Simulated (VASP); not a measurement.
# Au (Cmcm) in VASP: notebook

Runs on Au. Level: PBE. Tasks: single point.

Everything below comes from runs of VASP 6.6.1. Logs are shortened: lines on timing, memory, paths and dates and some standing lists are left out, and cuts for length are marked.

### Step 1. The cell of the first run

Symmetry: Cmcm, No. 63, orthorhombic system. Conventional cell: a = 2.823 Å, b = 5.112 Å, c = 4.893 Å, α = 90.00°, β = 90.00°, γ = 90.00°. Within 3.7 Å of Au (site symmetry m2m) lie 12 Au at 2.82 to 2.97 Å.

### Step 2. Single point, PBE

File INCAR:

```
PREC = Accurate
ENCUT = 500
EDIFF = 1E-6
ISMEAR = 0
SIGMA = 0.01
LREAL = False
LASPH = True
NELM = 120
ALGO = Normal
ISIF = 2
LWAVE = False
LCHARG = True
GGA = PE
LELF = True
LVHAR = True
NBANDS = 18
GGA_COMPAT = False
```

File KPOINTS:

```
Automatic mesh
0
Gamma
  8 8 5
```

File POSCAR:

```
Au
1.0
    1.4113099650     -2.5559330250      0.0000000000
    1.4113099650      2.5559330250      0.0000000000
    0.0000000000      0.0000000000      4.8931696100
Au
2
Direct
    0.6653279700      0.3346720300      0.2500000000
    0.3346720300      0.6653279700      0.7500000000
```

Potentials or basis: VASP PAW PBE potentials, release 64 (Au).

Started as:

```bash
$ cat potpaw_PBE.64/Au/POTCAR > POTCAR
$ mpirun -np 1 vasp_std > vasp.out
```

OUTCAR:

```text
PREC = Accurate
   ENCUT = 500
   EDIFF = 1E-6
   ISMEAR = 0
   LREAL = False
   LASPH = True
   NELM = 120
   ISIF = 2
   GGA = PE

 ion  position               nearest neighbor table
   1  0.665  0.335  0.250-   2 2.95   2 2.95   2 2.95   2 2.95   2 2.97   2 2.97
   2  0.335  0.665  0.750-   1 2.95   1 2.95   1 2.95   1 2.95   1 2.97   1 2.97

  LATTYP: Found a base centered orthorhombic cell.
 ALAT       =     2.8226199300
 B/A-ratio  =     1.8110359088
 C/A-ratio  =     1.7335559627

  Lattice vectors:

 A1 = (   1.4113099650,  -2.5559330250,   0.0000000000)
 A2 = (   1.4113099650,   2.5559330250,   0.0000000000)
 A3 = (   0.0000000000,   0.0000000000,   4.8931696100)

Analysis of symmetry for initial positions (statically):
=====================================================================
 Subroutine PRICEL returns:
 Original cell was already a primitive cell.

 Routine SETGRP: Setting up the symmetry group for a
 base centered orthorhombic supercell.

 Subroutine GETGRP returns: Found  8 space group operations
 (whereof  4 operations were pure point group operations)
 out of a pool of  8 trial point group operations.

The static configuration has the point symmetry C_2h.
 The point group associated with its full space group is D_2h.

Analysis of symmetry for dynamics (positions and initial velocities):
=====================================================================
 Subroutine PRICEL returns:
 Original cell was already a primitive cell.

 Routine SETGRP: Setting up the symmetry group for a
 base centered orthorhombic supercell.

 Subroutine GETGRP returns: Found  8 space group operations
 (whereof  4 operations were pure point group operations)
 out of a pool of  8 trial point group operations.

The dynamic configuration has the point symmetry C_2h.
 The point group associated with its full space group is D_2h.

 Subroutine INISYM returns: Found  8 space group operations
 (whereof  4 operations are pure point group operations),
 and found     1 'primitive' translations

----------------------------------------------------------------------------------------

                                     Primitive cell

  volume of cell :      35.3014

  direct lattice vectors                    reciprocal lattice vectors
     1.411309965 -2.555933025  0.000000000     0.354280783 -0.195623279  0.000000000
     1.411309965  2.555933025  0.000000000     0.354280783  0.195623279  0.000000000
     0.000000000  0.000000000  4.893169610     0.000000000  0.000000000  0.204366511

  length of vectors
     2.919689957  2.919689957  4.893169610     0.404701545  0.404701545  0.204366511

  position of ions in fractional coordinates (direct lattice)
     0.665327970  0.334672030  0.250000000
     0.334672030  0.665327970  0.750000000

  ion indices of the primitive-cell ions
   primitive index   ion index
                 1           1
                 2           2

----------------------------------------------------------------------------------------

 KPOINTS: Automatic mesh

Automatic generation of k-mesh.
 Grid dimensions read from file:
 generate k-points for:    8    8    5

 Generating k-lattice:

  Cartesian coordinates                     Fractional coordinates (reciprocal lattice)
     0.044285098 -0.024452910  0.000000000     0.125000000  0.000000000  0.000000000
     0.044285098  0.024452910  0.000000000     0.000000000  0.125000000  0.000000000
     0.000000000  0.000000000  0.040873302     0.000000000  0.000000000  0.200000000

  Length of vectors
     0.050587693  0.050587693  0.040873302

  Shift w.r.t. Gamma in fractional coordinates (k-lattice)
     0.000000000  0.000000000  0.000000000

 Subroutine IBZKPT returns following result:
 ===========================================

 Found     63 irreducible k-points:

 Following reciprocal coordinates:
            Coordinates               Weight
  0.000000  0.000000  0.000000      1.000000
  0.125000 -0.000000  0.000000      4.000000
  0.250000 -0.000000  0.000000      4.000000
  0.375000 -0.000000  0.000000      4.000000
  0.500000 -0.000000  0.000000      2.000000
  0.125000  0.125000  0.000000      2.000000
[... 16 lines left out ...]
  0.125000 -0.000000  0.200000      8.000000
  0.250000 -0.000000  0.200000      8.000000
 [... further k-points ...]
   k-points           NKPTS =     63   k-points in BZ     NKDIM =     63   number of bands    NBANDS=     18
   number of dos      NEDOS =    301   number of ions     NIONS =      2
   total plane-waves  NPLWV =  20736
   dimension x,y,z NGX =    24 NGY =   24 NGZ =   36
   dimension x,y,z NGXF=    48 NGYF=   48 NGZF=   72
   ions per type =               2
   NGX,Y,Z   is equivalent  to a cutoff of  13.67, 13.67, 12.23 a.u.
   NGXF,Y,Z  is equivalent  to a cutoff of  27.33, 27.33, 24.46 a.u.
 SYSTEM =  unknown system
   PREC   = accura    normal or accurate (medium, high low for compatibility)
   ISTART =      0    job   : 0-new  1-cont  2-samecut
   ICHARG =      2    charge: 1-file 2-atom 10-const
   ISPIN  =      1    spin polarized calculation?
   LNONCOLLINEAR =      F non collinear calculations
   LSORBIT =      F    spin-orbit coupling
   LASPH  =      T    aspherical Exc in radial PAW
   ENCUT  =  500.0 eV  36.75 Ry    6.06 a.u.   5.32  5.32  8.92*2*pi/ulx,y,z
   NELM   =    120;   NELMIN=  2; NELMDL= -5     # of ELM steps
   EDIFF  = 0.1E-05   stopping-criterion for ELM
   LREAL  =      F    real-space projection
   EDIFFG = 0.1E-04   stopping-criterion for IOM
   NSW    =      0    number of steps for IOM
   IBRION =     -1    ionic relax: 0-MD 1-quasi-New 2-CG
   NFREE  =      0    steps in history (QN), initial steepest desc. (CG)
   ISIF   =      2    stress and relaxation
   ISYM   =      2    0-nonsym 1-usesym 2-fastsym
   POTIM  = 0.5000    time-step for ionic-motion
   TEBEG  =    0.0;   TEEND  =   0.0 temperature during run
   PSTRESS=    0.0 pullay stress
   NELECT =      22.0000    total number of electrons
   NUPDOWN=      -1.0000    fix difference up-down
   EMIN   =  10.00;   EMAX   =-10.00  energy-range for DOS
   EFERMI =   0.00;   METHOD = LEGACY
   ISMEAR =     0;   SIGMA  =   0.01  broadening in eV -4-tet -1-fermi 0-gaus
   EFERMI_NEDOS =   21; number of points for ismear=-14 and -15
   IALGO  =     38    algorithm
   IMIX   =      4    mixing-type and parameters
     AMIX     =   0.40;   BMIX     =  1.00
     AMIX_MAG =   1.60;   BMIX_MAG =  1.00
  volume/ion in A,a.u.               =      17.65       119.11
  Fermi-wavevector in a.u.,A,eV,Ry     =   1.398358  2.642513 26.604898  1.955405
  Thomas-Fermi vector in A             =   2.521524
   LORBIT       =      0    0 simple, 1 ext, 2 COOP (PROOUT), +10 PAW based schemes
   GGA     = PE    functional components
   LHFCALC =     F    Hartree Fock is set to
   AEXX    =    0.0000 exact exchange contribution
   IVDW    =     0    specifies the selected vdW correction
   LEPSILON=     F    determine dielectric tensor
   LRPA    =     F    only Hartree local field effects (RPA)
 non-spin polarized calculation
 Gauss-broadening in eV      SIGMA  =   0.01
  energy-cutoff  :      500.00
  volume of cell :       35.30
 maximum number of plane-waves:       910
 NGX is ok and might be reduce to    24

 number of electron      21.9999996 magnetization

 Free energy of the ion-electron system (eV)
  ---------------------------------------------------
  ext. energy  EPLUGINS =         0.00000000
  ---------------------------------------------------
  free energy    TOTEN  =        -6.37593199 eV

  energy without entropy =       -6.37581964  energy(sigma->0) =       -6.37587582

 E-fermi :   8.9907     XC(G=0): -12.5048

 val. band max:        8.9859484306   @ k =  -0.2500   0.1250   0.2000
 cond. band min:       9.0227041249   @ k =   0.1250   0.1250   0.2000
 fundamental gap:      0.0367556943
 Fermi energy:         8.9907177595

 k-point     1 :       0.0000    0.0000    0.0000
  band No.  band energies     occupation
      1      -0.5936      2.00000
      2       1.7722      2.00000
      3       4.1366      2.00000
      4       4.1870      2.00000
      5       4.5279      2.00000
      6       4.7694      2.00000
[... 10 lines left out ...]
     17      26.8218      0.00000
     18      27.7439      0.00000

 k-point     2 :       0.1250   -0.0000    0.0000
  band No.  band energies     occupation
      1      -0.1010      2.00000
      2       2.1775      2.00000
      3       4.0587      2.00000
      4       4.5174      2.00000
      5       4.6042      2.00000
      6       4.8315      2.00000
[... 10 lines left out ...]
     17      25.3524      0.00000
     18      26.8824      0.00000

 k-point     3 :       0.2500   -0.0000    0.0000
  band No.  band energies     occupation
      1       1.1626      2.00000
      2       2.7920      2.00000
      3       3.8931      2.00000
      4       4.0437      2.00000
      5       4.3788      2.00000
      6       4.8870      2.00000
[... 10 lines left out ...]
     17      25.3618      0.00000
     18      25.7848      0.00000

 k-point     4 :       0.3750   -0.0000    0.0000
  band No.  band energies     occupation
      1       2.1930      2.00000
      2       2.5530      2.00000
      3       3.0861      2.00000
      4       4.5416      2.00000
      5       4.5832      2.00000
      6       4.8351      2.00000
[... 375 lines left out ...]
      4       4.1520      2.00000
      5       4.4433      2.00000
      6       4.7041      2.00000
[... 10 lines left out ...]
     17      26.5362      0.00000
     18      27.5085      0.00000

 k-point    23 :       0.1250   -0.0000    0.2000
  band No.  band energies     occupation
      1       0.1993      2.00000
      2       2.1680      2.00000
      3       4.0840      2.00000
      4       4.3262      2.00000
      5       4.4241      2.00000
      6       4.6984      2.00000
[... 10 lines left out ...]
     17      25.3783      0.00000
     18      25.8136      0.00000

 k-point    24 :       0.2500   -0.0000    0.2000
  band No.  band energies     occupation
      1       1.3830      2.00000
      2       2.8579      2.00000
      3       3.6999      2.00000
      4       4.0946      2.00000
      5       4.2083      2.00000
      6       4.9281      2.00000
[... 10 lines left out ...]
     17      24.7035      0.00000
     18      25.6206      0.00000

 [... further k-points ...]
[... 5 lines left out ...]
  --------------------------------------------------------------------------------------
  -------------------------------------------------------------------------------------
  Total        0.4239556      1.0263763      0.6110146      0.0000000     -0.0000000      0.0000000
  in kB       19.2414936     46.5827425     27.7312850      0.0000000     -0.0000000      0.0000000
  external PRESSURE =      31.1851737 kB  Pullay stress =       0.0000000 kB

 VOLUME and BASIS-vectors are now :
 -----------------------------------------------------------------------------
  energy-cutoff  :      500.00
  volume of cell :       35.30
      direct lattice vectors                 reciprocal lattice vectors
     1.411309965 -2.555933025  0.000000000     0.354280783 -0.195623279  0.000000000
     1.411309965  2.555933025  0.000000000     0.354280783  0.195623279  0.000000000
     0.000000000  0.000000000  4.893169610     0.000000000  0.000000000  0.204366511

 POSITION                                       TOTAL-FORCE (eV/Angst)
 -----------------------------------------------------------------------------------
      1.41131     -0.84513      1.22329         0.000000     -0.001865     -0.000000
      1.41131      0.84513      3.66988         0.000000      0.001865      0.000000
 -----------------------------------------------------------------------------------
    total drift:                                0.000000      0.000000     -0.000000

  FREE ENERGIE OF THE ION-ELECTRON SYSTEM (eV)
  ---------------------------------------------------
  free  energy   TOTEN  =        -6.3759319932 eV

  energy  without entropy=       -6.3758196393  energy(sigma->0) =       -6.37587582
```

Run time: 41 s. Hardware: 1 thread of Intel Xeon 8259CL, shared host; peak memory 0.17 GiB.

Results:

| Property | Result |
| --- | --- |
| Free energy | -6.3759 eV |
| Pressure | 3.1 GPa |
| Band gap on the k mesh | zero (bands 11 and 12 overlap by 5.24 eV) |

Stress tensor (GPa, compression positive):
```
1.92 0.00 0.00
0.00 4.66 0.00
0.00 0.00 2.77
```

Caveat: the cell stands under pressure; spin-orbit coupling is left out, which moves the levels of the heavy elements.

### Step 3. Single point, PBE

File INCAR:

```
SYSTEM = Au
PREC = Accurate
ENCUT = 500
EDIFF = 1E-6
ISMEAR = 0
SIGMA = 0.05
LREAL = .FALSE.
LASPH = .TRUE.
NELM = 120
ALGO = Normal
ISIF = 2
LWAVE = .FALSE.
LCHARG = .FALSE.
GGA = PE
NBANDS = 18
GGA_COMPAT = .FALSE.
```

File KPOINTS:

```
Automatic mesh
0
G
  8 8 5
  0 0 0
```

POSCAR is that of step 2.

Potentials or basis: VASP PAW PBE potentials, release 64 (Au).

Started as:

```bash
$ cat potpaw_PBE.64/Au/POTCAR > POTCAR
$ mpirun -np 1 vasp_std > vasp.out
```

Wall time 44 s (1 thread of Intel Xeon 8259CL, shared host); peak memory 0.17 GiB.

The run converged. Its results:

```yaml
Free_energy: -6.3766 eV
Pressure: 3.1 GPa
Largest_force: 0.006 eV/Å
Band_gap_on_the_k_mesh: zero (bands 11 and 12 overlap by 5.24 eV)
```

Forces on the atoms (eV/Å):
```
Au   0.000  0.006  0.000
Au   0.000 -0.006  0.000
```

Stress tensor (GPa, compression positive):
```
1.98 0.00 0.00
0.00 4.63 0.00
0.00 0.00 2.74
```

Levels at points of the mesh, in eV from the Fermi level:
```tsv
k point	band 7	band 8	band 9	band 10	band 11	band 12	band 13	band 14	band 15	band 16
(0.00, 0.00, 0.00)	-3.98	-3.58	-3.44	-2.29	-2.24	-1.13	2.29	14.45	15.42	16.59
(0.50, 0.00, 0.00)	-3.59	-2.10	-1.93	-1.78	0.39	1.62	5.64	7.14	7.15	9.88
(0.50, 0.50, 0.00)	-3.72	-2.02	-2.01	-1.83	0.13	1.16	5.26	6.66	6.80	10.97
```

Caveat: the cell stands under pressure; spin-orbit coupling is left out, which moves the levels of the heavy elements.

(Continued in part 2 of 2.)

The gap in the log of VASP goes by the Fermi energy; the results here count the filled bands.